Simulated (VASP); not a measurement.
Set up this calculation in VASP 6.6.1, as the native input.

| Quantity | Value |
| --- | --- |
| Task | G0W0 quasiparticle levels |
| Functional | r2SCAN |
| Potentials or basis | VASP PAW PBE potentials, release 64 (Mg_GW, O_GW) |
| Cutoff | 500 eV |
| k mesh | 6 × 6 × 6 |
| Occupations | gaussian, width 0.01 eV |
| Spin | no spin polarisation |
| Dipole correction | no |
| GW scheme | G0W0 |
| GW iterations | 1 |
| Cutoff of the response function | 60 |
| Frequency points | 48 |
| Empty bands | 30 |
| Further INCAR settings | ALGO = EVGW0; EDIFF = 1e-08; NBANDS = 34 |

Crystal: MgO.

```
Mg O
1.0
     2.62335    0.00000    0.00000
     0.00000    2.62335    0.00000
     0.00000    0.00000    2.62335
Mg O
1 1
Direct
  0.00000 0.00000 0.00000
  0.50000 0.50000 0.50000
```

The input as run:

POSCAR

```
MgO
1.0
    2.6233491278      0.0000000000      0.0000000000
    0.0000000000      2.6233491278      0.0000000000
    0.0000000000      0.0000000000      2.6233491278
Mg O
1 1
Direct
    0.0000000000      0.0000000000      0.0000000000
    0.5000000000      0.5000000000      0.5000000000
```

INCAR.step1

```
ALGO = Normal ; EDIFF = 1E-8
ENCUT = 500 ; ISMEAR = 0
LASPH = True ; LCHARG = False
LMIXTAU = True ; LREAL = False
LWAVE = True ; METAGGA = R2SCAN
NELM = 60 ; PREC = Accurate
SIGMA = 0.01
```

INCAR.step2

```
ALGO = Exact ; EDIFF = 1E-8
ENCUT = 500 ; ISMEAR = 0
ISTART = 1 ; LASPH = True
LCHARG = False ; LMIXTAU = True
LOPTICS = True ; LREAL = False
LWAVE = True ; METAGGA = R2SCAN
NBANDS = 34 ; NELM = 1
PREC = Accurate ; SIGMA = 0.01
```

INCAR.step3

```
ALGO = EVGW0 ; EDIFF = 1E-8
ENCUT = 500 ; ENCUTGW = 60
ISMEAR = 0 ; ISTART = 1
LASPH = True ; LCHARG = False
LMIXTAU = True ; LREAL = False
LWAVE = False ; METAGGA = R2SCAN
NBANDS = 34 ; NBANDSGW = 12
NELMGW = 1 ; NOMEGA = 48
PREC = Accurate ; PRECFOCK = Fast
SIGMA = 0.01
```

KPOINTS

```
k-points
0
Gamma
  6 6 6
```

Potentials or basis: VASP PAW PBE potentials, release 64 (Mg_GW, O_GW).

Run with:

```bash
$ cat potpaw_PBE.64/Mg_GW/POTCAR potpaw_PBE.64/O_GW/POTCAR > POTCAR
$ cp INCAR.step1 INCAR
$ mpirun -np 1 vasp_std > vasp.out
$ cp INCAR.step2 INCAR
$ mpirun -np 1 vasp_std > vasp.out
$ cp INCAR.step3 INCAR
$ mpirun -np 1 vasp_std > vasp.out
```

Results of the run:

* Band gap on the k mesh, mean-field level: 3.45 eV, indirect (least direct gap 4.50 eV)
* Quasiparticle gap: 4.68 eV
* Least direct quasiparticle gap: 5.90 eV

Caveat: bands, screening cutoff and mesh are small and nothing is extrapolated, so the quasiparticle values aren't converged.

Wall time 2.4 min on 1 thread of Intel(R) Xeon(R) Platinum 8375C CPU @ 2.90GHz (Ice Lake), with other jobs on the host, peak memory 0.24 GiB.
